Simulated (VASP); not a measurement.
# ZrH6 (Cmm2) in VASP: relaxation of cell and atoms with PBE

Aim: the relaxation of cell and atoms of ZrH6 with PBE.

All numbers are computed with VASP 6.6.1; they aren't measurements. Logs are shortened: lines on timing, memory, paths and dates and some standing lists are left out, and cuts for length are marked.

## Step 1: The cell of the first run

The structure is orthorhombic, space group Cmm2 (No. 35). The conventional cell has a = 3.309 Å, b = 5.376 Å, c = 6.400 Å, α = 90.00°, β = 90.00°, γ = 90.00°. Zr (site symmetry mm2) has 2 H at 1.38 Å within 1.8 Å. Within 1.2 Å of H (site symmetry 1) lie 1 H at 0.91 Å. H (site symmetry m) has 1 H at 0.93 Å within 1.3 Å.

The cell was generated, and may not be a known phase.

## Step 2: Relaxation of cell and atoms, PBE

The input, INCAR:

```
ALGO = All
EDIFF = 1E-7
EDIFFG = -0.04
ENCUT = 500
GGA = PE
GGA_COMPAT = F
IBRION = 2
ISEARCH = 1
ISIF = 3
ISMEAR = 0
KPAR = 4
LASPH = T
LCHARG = F
LREAL = F
LWAVE = F
NELM = 300
NELMIN = 4
NSW = 90
PREC = Accurate
SIGMA = 0.1
```

The input, KPOINTS:

```
k-points
0
Gamma
  6 6 4
```

The input, POSCAR:

```
ZrH6
1.0
    1.6545802300     -2.6880533200      0.0000000000
    1.6545802300      2.6880533200      0.0000000000
    0.0000000000      0.0000000000      6.3997781400
Zr H
1 6
Direct
    0.5000000000      0.5000000000      0.0769086800
    0.8469168000      0.6767821200      0.7815769300
    0.1530832000      0.3232178800      0.7815769300
    0.6767821200      0.8469168000      0.7815769300
    0.3232178800      0.1530832000      0.7815769300
    0.1403530800      0.1403530800      0.1870421800
    0.8596469200      0.8596469200      0.1870421800
```

Potentials or basis: VASP PAW PBE potentials, release 64 (Zr_sv, H).

Started as:

```sh
cat potpaw_PBE.64/Zr_sv/POTCAR potpaw_PBE.64/H/POTCAR > POTCAR
mpirun -np 4 vasp_std > vasp.out
```

OUTCAR:

```text
EDIFF = 1E-7
   EDIFFG = -0.04
   ENCUT = 500
   GGA = PE
   IBRION = 2
   ISIF = 3
   ISMEAR = 0
   LASPH = T
   LREAL = F
   NELM = 300
   NELMIN = 4
   NSW = 90
   PREC = Accurate

 ion  position               nearest neighbor table
   1  0.500  0.500  0.077-   6 1.38   7 1.38   4 2.13   5 2.13   2 2.13   3 2.13   6 2.23   7 2.23

   2  0.847  0.677  0.782-   1 2.13
   3  0.153  0.323  0.782-   1 2.13
   4  0.677  0.847  0.782-   1 2.13
   5  0.323  0.153  0.782-   1 2.13
   6  0.140  0.140  0.187-   1 1.38   1 2.23
   7  0.860  0.860  0.187-   1 1.38   1 2.23

  LATTYP: Found a base centered orthorhombic cell.
 ALAT       =     3.3091604600
 B/A-ratio  =     1.6246134646
 C/A-ratio  =     1.9339582403

  Lattice vectors:

 A1 = (   1.6545802300,  -2.6880533200,   0.0000000000)
 A2 = (   1.6545802300,   2.6880533200,   0.0000000000)
 A3 = (   0.0000000000,   0.0000000000,   6.3997781400)

Analysis of symmetry for initial positions (statically):
=====================================================================
 Subroutine PRICEL returns:
 Original cell was already a primitive cell.

 Routine SETGRP: Setting up the symmetry group for a
 base centered orthorhombic supercell.

 Subroutine GETGRP returns: Found  4 space group operations
 (whereof  4 operations were pure point group operations)
 out of a pool of  8 trial point group operations.

The static configuration has the point symmetry C_2v.

Analysis of symmetry for dynamics (positions and initial velocities):
=====================================================================
 Subroutine PRICEL returns:
 Original cell was already a primitive cell.

 Routine SETGRP: Setting up the symmetry group for a
 base centered orthorhombic supercell.

 Subroutine GETGRP returns: Found  4 space group operations
 (whereof  4 operations were pure point group operations)
 out of a pool of  8 trial point group operations.

The dynamic configuration has the point symmetry C_2v.

 Subroutine INISYM returns: Found  4 space group operations
 (whereof  4 operations are pure point group operations),
 and found     1 'primitive' translations

----------------------------------------------------------------------------------------

                                     Primitive cell

  volume of cell :      56.9273

  direct lattice vectors                    reciprocal lattice vectors
     1.654580230 -2.688053320  0.000000000     0.302191451 -0.186008215  0.000000000
     1.654580230  2.688053320  0.000000000     0.302191451  0.186008215  0.000000000
     0.000000000  0.000000000  6.399778140     0.000000000  0.000000000  0.156255417
[... 126 lines left out ...]
 non-spin polarized calculation
 Gauss-broadening in eV      SIGMA  =   0.10
  energy-cutoff  :      500.00
  volume of cell :       56.93
 maximum number of plane-waves:      1465
   NGX = 11   NGY = 11   NGZ = 23

--------------------------------------- Ionic step        1  -------------------------------------------

 number of electron      18.0000001 magnetization

 Free energy of the ion-electron system (eV)
  ---------------------------------------------------
  ext. energy  EPLUGINS =         0.00000000
  ---------------------------------------------------
  free energy    TOTEN  =       -19.64536144 eV

  energy without entropy =      -19.62275526  energy(sigma->0) =      -19.63405835

------------------------ aborting loop because EDIFF is reached ----------------------------------------

  FORCE on cell =-STRESS in cart. coord.  units (eV):
  Direction    XX          YY          ZZ          XY          YZ          ZX
  --------------------------------------------------------------------------------------
  -------------------------------------------------------------------------------------
  Total       26.9437565     -0.2391575      6.7802732      0.0000000      0.0000000      0.0000000
  in kB      758.3123048     -6.7309133    190.8258252      0.0000000      0.0000000      0.0000000
  external PRESSURE =     314.1357389 kB  Pullay stress =       0.0000000 kB
[... 104 lines left out ...]
  FREE ENERGIE OF THE ION-ELECTRON SYSTEM (eV)
  ---------------------------------------------------
  free  energy   TOTEN  =       -21.1415647755 eV

  energy  without entropy=      -21.1253639226  energy(sigma->0) =      -21.13346435

[... ionic steps 4 to 66 ...]

--------------------------------------- Ionic step       67  -------------------------------------------

 number of electron      17.9999999 magnetization

------------------------ aborting loop because EDIFF is reached ----------------------------------------
[... 77 lines left out ...]
--------------------------------------- Ionic step       69  -------------------------------------------

 number of electron      17.9999998 magnetization

 Free energy of the ion-electron system (eV)
  ---------------------------------------------------
  ext. energy  EPLUGINS =         0.00000000
  ---------------------------------------------------
  free energy    TOTEN  =       -26.69191703 eV

  energy without entropy =      -26.68604188  energy(sigma->0) =      -26.68897945

 E-fermi :   2.0630     XC(G=0):  -7.7340

 val. band max:        2.0579360925   @ k =   0.5000   0.0000   0.0000
 cond. band min:       2.1013310856   @ k =   0.0000   0.0000   0.5000
 fundamental gap:      0.0433949931
 Fermi energy:         2.0629557299

 k-point     1 :       0.0000    0.0000    0.0000
  band No.  band energies     occupation
      1     -47.0911      2.00000
      2     -25.4540      2.00000
      3     -24.8661      2.00000
      4     -24.6107      2.00000
      5      -9.4008      2.00000
      6      -5.7620      2.00000
      7      -2.2007      2.00000
      8      -0.9611      2.00000
      9       1.1239      2.00000
     10       1.9893      1.70195
     11       4.6620      0.00000
     12       5.0383      0.00000
     13       6.6724      0.00000
[... 354 lines left out ...]
  band No.  band energies     occupation
      1     -47.0015      2.00000
      2     -25.3292      2.00000
      3     -25.2403      2.00000
      4     -25.0991      2.00000
      5      -6.5782      2.00000
      6      -5.0426      2.00000
      7      -4.6318      2.00000
      8      -0.8266      2.00000
      9       0.9761      2.00000
     10       2.9373      0.00000
     11       4.2944      0.00000
     12       4.5172      0.00000
     13       5.6751      0.00000

 [... further k-points ...]
[... 5 lines left out ...]
  --------------------------------------------------------------------------------------
  -------------------------------------------------------------------------------------
  Total        0.0870753     -0.0154247      0.0782917      0.0000000      0.0000000      0.0000000
  in kB        1.8542466     -0.3284648      1.6672013      0.0000000      0.0000000      0.0000000
  external PRESSURE =       1.0643277 kB  Pullay stress =       0.0000000 kB
[... 22 lines left out ...]
  FREE ENERGIE OF THE ION-ELECTRON SYSTEM (eV)
  ---------------------------------------------------
  free  energy   TOTEN  =       -26.6919170325 eV

  energy  without entropy=      -26.6860420586  energy(sigma->0) =      -26.68897955

 reached required accuracy - stopping structural energy minimisation
```

CONTCAR:

```text
ZrH6
   1.00000000000000
     1.9107024980257568   -2.5358056289088680    0.0000000000000000
     1.9107024980257568    2.5358056289088680    0.0000000000000000
     0.0000000000000000    0.0000000000000000    7.7642447022327277
  Zr              H
     1     6
Direct
     0.5000000000000000    0.5000000000000000    0.9254675381671112
     0.8413942545817651    0.6671175183151374    0.7112762759150333
     0.1586057454182352    0.3328824816848626    0.7112762759150333
     0.6671175183151374    0.8413942545817651    0.7112762759150333
     0.3328824816848626    0.1586057454182352    0.7112762759150333
     0.0982318434440789    0.0982318434440789    0.4033640590863788
     0.9017681565559215    0.9017681565559215    0.4033640590863788

  0.00000000E+00  0.00000000E+00  0.00000000E+00
  0.00000000E+00  0.00000000E+00  0.00000000E+00
  0.00000000E+00  0.00000000E+00  0.00000000E+00
  0.00000000E+00  0.00000000E+00  0.00000000E+00
  0.00000000E+00  0.00000000E+00  0.00000000E+00
  0.00000000E+00  0.00000000E+00  0.00000000E+00
  0.00000000E+00  0.00000000E+00  0.00000000E+00
```

Run time: 8.9 min. Hardware: 4 MPI ranks of Intel Xeon 6975P-C (Granite Rapids), shared host; peak memory 0.21 GiB.

Results:

```
Free energy                           : -26.6919 eV
Relaxed volume                        : 10.75 Å³/atom
Relaxed cell                          : a = 3.175 Å, b = 3.175 Å, c = 7.764 Å, α = 90.00°, β = 90.00°, γ = 106.00°
Space group after relaxing (to 0.1 Å) : Cmm2 (No. 35)
Pressure after relaxing               : 0.1 GPa
Largest force after relaxing          : 0.023 eV/Å
Band gap on the k mesh                : zero (bands 9 and 10 overlap by 0.07 eV)
```

Forces on the atoms (eV/Å):
```
Zr   0.000  0.000 -0.008
H    0.011 -0.019  0.006
H   -0.011  0.019  0.006
H    0.011  0.019  0.006
H   -0.011 -0.019  0.006
H   -0.009  0.000 -0.008
H    0.009  0.000 -0.008
```

Final structure:
```xyz
7
Lattice="1.9107 -2.5358 0.0000 1.9107 2.5358 0.0000 0.0000 0.0000 7.7642" Properties=species:S:1:pos:R:3 pbc="T T T"
Zr    1.9107    0.0000    7.1856
H     2.8823   -0.4419    5.5225
H     0.9391    0.4419    5.5225
H     2.8823    0.4419    5.5225
H     0.9391   -0.4419    5.5225
H     0.3754    0.0000    3.1318
H     3.4460    0.0000    3.1318
```

Caveat: the k points lie up to 0.34 Å⁻¹ apart in the final cell; the volume moved by over 15 % at a fixed basis, so the end points are rough.

The gap in the log of VASP goes by the Fermi energy; the results here count the filled bands.